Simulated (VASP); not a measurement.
# Ni2H (I4/mmm) in VASP: single point with PBE

Aim: the single point of Ni2H with PBE.

Everything below comes from runs of VASP 6.6.1. Logs are shortened: lines on timing, memory, paths and dates and some standing lists are left out, and cuts for length are marked.

## 1. The cell of the first run

Symmetry: I4/mmm, No. 139, tetragonal system. Conventional cell: a = 3.225 Å, b = 3.225 Å, c = 5.527 Å, α = 90.00°, β = 90.00°, γ = 90.00°. Within 2.4 Å of Ni (site symmetry 4mm) lie 1 H at 1.62 Å and 5 Ni at 2.29 to 2.33 Å. Within 2.2 Å of H (site symmetry 4/mmm) lie 2 Ni at 1.62 Å.

## 2. Single point, PBE, collinear spin, ferromagnetic start

File INCAR:

```
SYSTEM = Ni2H
PREC = Accurate
ENCUT = 690
EDIFF = 1E-6
ISMEAR = 0
SIGMA = 0.1
LREAL = .FALSE.
LASPH = .TRUE.
NELM = 200
ALGO = Normal
ISIF = 2
LWAVE = .FALSE.
LCHARG = .FALSE.
ISPIN = 2
MAGMOM = 0.2 0.2 0
LORBIT = 11
LMAXMIX = 4
GGA = PE
NBANDS = 30
GGA_COMPAT = .FALSE.
```

File KPOINTS:

```
regular mesh
0
G
  8 8 8
  0 0 0
```

File POSCAR:

```
Ni2H
1.0
   -1.6123309606      1.6123309606      2.7632617003
    1.6123309606     -1.6123309606      2.7632617003
    1.6123309606      1.6123309606     -2.7632617003
Ni H
2 1
Direct
    0.7068661663      0.7068661663      0.0000000000
    0.2931338337      0.2931338337      0.0000000000
    0.0000000000      0.0000000000      0.0000000000
```

Potentials or basis: VASP PAW PBE potentials, release 64 (Ni_sv_GW, H).

Run with:

```
$ cat potpaw_PBE.64/Ni_sv_GW/POTCAR potpaw_PBE.64/H/POTCAR > POTCAR
$ mpirun -np 1 vasp_std > vasp.out
```

OUTCAR:

```text
SYSTEM = Ni2H
   PREC = Accurate
   ENCUT = 690
   EDIFF = 1E-6
   ISMEAR = 0
   LREAL = .FALSE.
   LASPH = .TRUE.
   NELM = 200
   ISIF = 2
   ISPIN = 2
   LORBIT = 11
   GGA = PE

 ion  position               nearest neighbor table
   1  0.707  0.707  0.000-   3 1.62   2 2.29   2 2.33   2 2.33   2 2.33   2 2.33
   2  0.293  0.293  0.000-   3 1.62   1 2.29   1 2.33   1 2.33   1 2.33   1 2.33
   3  0.000  0.000  0.000-   1 1.62   2 1.62

  LATTYP: Found a body centered tetragonal cell.
 ALAT       =     3.2246619212
 C/A-ratio  =     1.7138303288

  Lattice vectors:

 A1 = (  -1.6123309606,   1.6123309606,   2.7632617003)
 A2 = (   1.6123309606,  -1.6123309606,   2.7632617003)
 A3 = (   1.6123309606,   1.6123309606,  -2.7632617003)

Analysis of symmetry for initial positions (statically):
=====================================================================
 Subroutine PRICEL returns:
 Original cell was already a primitive cell.

 Routine SETGRP: Setting up the symmetry group for a
 body centered tetragonal supercell.

 Subroutine GETGRP returns: Found 16 space group operations
 (whereof 16 operations were pure point group operations)
 out of a pool of 16 trial point group operations.

The static configuration has the point symmetry D_4h.

Analysis of symmetry for dynamics (positions and initial velocities):
=====================================================================
 Subroutine PRICEL returns:
 Original cell was already a primitive cell.

 Routine SETGRP: Setting up the symmetry group for a
 body centered tetragonal supercell.

 Subroutine GETGRP returns: Found 16 space group operations
 (whereof 16 operations were pure point group operations)
 out of a pool of 16 trial point group operations.

The dynamic configuration has the point symmetry D_4h.

Analysis of structural, dynamic, and magnetic symmetry:
=====================================================================
 Subroutine PRICEL returns:
 Original cell was already a primitive cell.

 Routine SETGRP: Setting up the symmetry group for a
 body centered tetragonal supercell.

 Subroutine GETGRP returns: Found 16 space group operations
 (whereof 16 operations were pure point group operations)
 out of a pool of 16 trial point group operations.
[... 124 lines left out ...]
  volume/ion in A,a.u.               =       9.58        64.63
  Fermi-wavevector in a.u.,A,eV,Ry     =   1.781060  3.365716 43.160069  3.172176
  Thomas-Fermi vector in A             =   2.845727
   LORBIT       =     11    0 simple, 1 ext, 2 COOP (PROOUT), +10 PAW based schemes
   GGA     = PE    functional components
   LHFCALC =     F    Hartree Fock is set to
   AEXX    =    0.0000 exact exchange contribution
   IVDW    =     0    specifies the selected vdW correction
   LEPSILON=     F    determine dielectric tensor
   LRPA    =     F    only Hartree local field effects (RPA)
 spin polarized calculation
 Gauss-broadening in eV      SIGMA  =   0.10
  energy-cutoff  :      690.00
  volume of cell :       28.73
 maximum number of plane-waves:      1200
   NGX = 15   NGY = 15   NGZ = 15

 number of electron      37.0000003 magnetization       0.0054440

 Free energy of the ion-electron system (eV)
  ---------------------------------------------------
  ext. energy  EPLUGINS =         0.00000000
  ---------------------------------------------------
  free energy    TOTEN  =       -14.57951319 eV

  energy without entropy =      -14.56315502  energy(sigma->0) =      -14.57133411

 E-fermi :   5.4648     XC(G=0): -12.4450

 val. band max:        5.4637438467   @ k =   0.5000   0.5000   0.2500
 cond. band min:       5.4656554143   @ k =  -0.3750   0.5000   0.3750
 fundamental gap:      0.0019115676
 Fermi energy:         5.4647786894

 spin component 1

 k-point     1 :       0.0000    0.0000    0.0000
  band No.  band energies     occupation
      1     -97.4382      1.00000
      2     -97.3678      1.00000
      3     -57.9380      1.00000
      4     -57.8767      1.00000
      5     -57.8767      1.00000
      6     -57.8176      1.00000
[... 781 lines left out ...]
     29      29.9383      0.00000
     30      32.3301      0.00000

 [... further k-points ...]

 spin component 2

 k-point     1 :       0.0000    0.0000    0.0000
  band No.  band energies     occupation
      1     -97.4346      1.00000
      2     -97.3641      1.00000
      3     -57.9352      1.00000
      4     -57.8728      1.00000
      5     -57.8728      1.00000
      6     -57.8147      1.00000
[... 781 lines left out ...]
     29      29.9383      0.00000
     30      32.3518      0.00000

 [... further k-points ...]

------------------------ aborting loop because EDIFF is reached ----------------------------------------

  FORCE on cell =-STRESS in cart. coord.  units (eV):
  Direction    XX          YY          ZZ          XY          YZ          ZX
  --------------------------------------------------------------------------------------
  -------------------------------------------------------------------------------------
  Total       -0.1464134     -0.1464134     -0.0741709      0.0000000      0.0000000      0.0000000
  in kB       -8.1639630     -8.1639630     -4.1357456      0.0000000      0.0000000      0.0000000
  external PRESSURE =      -6.8212238 kB  Pullay stress =       0.0000000 kB

 VOLUME and BASIS-vectors are now :
 -----------------------------------------------------------------------------
  energy-cutoff  :      690.00
  volume of cell :       28.73
      direct lattice vectors                 reciprocal lattice vectors
    -1.612330961  1.612330961  2.763261700     0.000000000  0.310110028  0.180945583
     1.612330961 -1.612330961  2.763261700     0.310110028  0.000000000  0.180945583
     1.612330961  1.612330961 -2.763261700     0.310110028  0.310110028  0.000000000

 POSITION                                       TOTAL-FORCE (eV/Angst)
 -----------------------------------------------------------------------------------
      0.00000      0.00000      3.90651         0.000000      0.000000     -0.017871
      0.00000      0.00000      1.62001        -0.000000     -0.000000      0.017871
      0.00000      0.00000      0.00000        -0.000000     -0.000000     -0.000000
 -----------------------------------------------------------------------------------
    total drift:                               -0.000000     -0.000000      0.000000

  FREE ENERGIE OF THE ION-ELECTRON SYSTEM (eV)
  ---------------------------------------------------
  free  energy   TOTEN  =       -14.5795131940 eV

  energy  without entropy=      -14.5631550215  energy(sigma->0) =      -14.57133411

 total charge

# of ion       s       p       d       f       tot
--------------------------------------------------
    1        2.243   6.230   7.898   0.005  16.376
    2        2.243   6.230   7.898   0.005  16.376
    3        0.496   0.025   0.000   0.000   0.521
--------------------------------------------------
tot          4.982  12.486  15.796   0.010  33.274

 magnetization (x)

# of ion       s       p       d       f       tot
--------------------------------------------------
    1       -0.000  -0.000   0.003  -0.000   0.003
    2       -0.000  -0.000   0.003  -0.000   0.003
    3       -0.000  -0.000   0.000   0.000  -0.000
--------------------------------------------------
tot         -0.000  -0.000   0.006  -0.000   0.006
```

OSZICAR:

```text
N       E                     dE             d eps       ncg     rms          rms(c)
DAV:   1     0.631245521835E+03    0.63125E+03   -0.23852E+04 11178   0.513E+03
DAV:   2     0.370319871877E+02   -0.59421E+03   -0.56653E+03 12936   0.130E+03
DAV:   3    -0.187975563154E+02   -0.55830E+02   -0.55045E+02 14010   0.467E+02
[... 10 lines left out ...]
DAV:  14    -0.145794695533E+02   -0.73575E-05   -0.69988E-06  9744   0.127E-01    0.304E-02
DAV:  15    -0.145794871310E+02   -0.17578E-04   -0.29311E-05 11866   0.342E-01    0.221E-02
DAV:  16    -0.145794990973E+02   -0.11966E-04   -0.20153E-05 12760   0.239E-01    0.159E-02
DAV:  17    -0.145795077690E+02   -0.86718E-05   -0.29761E-05 12222   0.328E-01    0.102E-02
DAV:  18    -0.145795129356E+02   -0.51665E-05   -0.36306E-05 12824   0.346E-01    0.266E-03
DAV:  19    -0.145795131940E+02   -0.25843E-06   -0.75635E-07  5206   0.191E-02
   1 F= -.14579513E+02 E0= -.14571334E+02  d E =-.163582E-01  mag=     0.0013
```

Wall time 3.5 min (1 thread of Intel Xeon Platinum 8259CL at 2.50GHz (Skylake/Cascade Lake), shared host); peak memory 0.29 GiB.

What came out:

```yaml
Free_energy: -14.5795 eV
Pressure: -0.7 GPa
Largest_force: 0.018 eV/Å
Net_moment: 0.01 μB per cell
Valence_electrons_inside_the_program's_atomic_spheres: Ni 16.38; H 0.52
```

Forces in eV/Å, atoms in the order of the input:
```
Ni   0.000  0.000 -0.018
Ni   0.000  0.000  0.018
H    0.000  0.000  0.000
```

Stress tensor (GPa, compression positive):
```
-0.82  0.00  0.00
 0.00 -0.82  0.00
 0.00  0.00 -0.41
```
